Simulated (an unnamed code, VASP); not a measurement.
## One calculation of In, two programs

```
In
1.0
     5.88965    0.00000    0.00000
     0.00000    5.53774    0.00000
     0.00000    0.00000   19.40040
In
6
Direct
  0.33333 0.75000 0.41236
  0.66667 0.25000 0.41236
  0.83333 0.75000 0.50000
  0.16667 0.25000 0.50000
  0.33333 0.75000 0.58764
  0.66667 0.25000 0.58764
```

Alike in both runs: task single point; functional PBE; k mesh 6 × 6 × 1; occupations fermi-dirac, width 0.05 eV; no spin polarisation.

|  | VASP | unnamed code |
| --- | --- | --- |
| version | VASP 6.6.1 | unnamed code |
| potentials or method | VASP PAW PBE potentials, release 64 (In_d), cutoff 520 eV | all-electron LAPW, scalar-relativistic |

```tsv
	VASP	unnamed code	unnamed code less VASP
rms of the force components (eV/Å)	0.069	0.069	0.0000
```

Atom by atom the forces differ by 0.001 eV/Å (rms over components). The unnamed code ran all-electron here, and VASP with PAW potentials.

Cost of the runs:

|  | VASP | unnamed code |
| --- | --- | --- |
| wall time | not given | 112 s |
| run on | 2 cores (one MPI rank each) | 2 threads |
| processor | AMD EPYC 7R32 (Zen 2) | Arm Neoverse V1 |
| launch command | `mpirun -np 2 vasp_std > vasp.out` | `dft run input.yaml --threads 2 --pin off --max-ram 4096MiB --backend cpu --events-out ev --progress --plain --runs-dir out` |

Each run was timed once on a host shared with other jobs, which can slow it. A run may also have computed things that aren't shown. The unnamed code was a development build. These times show the scale of the cost.
